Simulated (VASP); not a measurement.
# Cr: single point with PBEsol

The system is Cr.

```xyz
1
Lattice="-1.4085 1.4085 1.4085 1.4085 -1.4085 1.4085 1.4085 1.4085 -1.4085" Properties=species:S:1:pos:R:3 pbc="T T T"
Cr    0.0000    0.0000    0.0000
```

```yaml
Program: VASP 6.6.1
Task: single point
Functional: PBEsol
Potentials_or_basis: VASP PAW PBE potentials, release 64 (Cr_pv)
Cutoff: 520 eV
k_mesh: 16 × 16 × 16
Occupations: fermi-dirac, width 0.136057 eV
Spin: no spin polarisation
Dipole_correction: no
Further_INCAR_settings: ALGO = Normal; EDIFF = 1e-06; NBANDS = 12
```

```json
{
 "Pressure": "-1.1 GPa",
 "Band gap on the k mesh": "zero (band 6 reaches 13.89 eV, above the bottom of band 7 at 10.35 eV)"
}
```

Levels at points of the mesh, in eV from the Fermi level:
| k point | band 2 | band 3 | band 4 | band 5 | band 6 | band 7 | band 8 | band 9 | band 10 | band 11 |
| --- | --- | --- | --- | --- | --- | --- | --- | --- | --- | --- |
| (0.00, 0.00, 0.00) | -42.50 | -42.50 | -7.97 | -0.92 | -0.92 | -0.92 | 1.20 | 1.20 | 7.15 | 22.57 |
| (0.50, 0.00, 0.00) | -42.82 | -42.51 | -4.59 | -2.55 | 1.22 | 1.22 | 1.56 | 3.03 | 7.14 | 10.35 |
| (0.50, 0.50, 0.50) | -43.20 | -43.20 | -4.52 | -4.52 | 2.62 | 2.62 | 2.62 | 7.14 | 10.90 | 10.90 |

Run time: 12 s on 1 thread of Intel(R) Xeon(R) Platinum 8488C (Sapphire Rapids) (shared host), peak memory 0.13 GiB.

Caveat: the PAW data sets were made with another functional, which shifts forces and pressure a little; the run has no spin polarisation. Spin polarisation is off, so any magnetic state and its effect on volume and gap are missing.
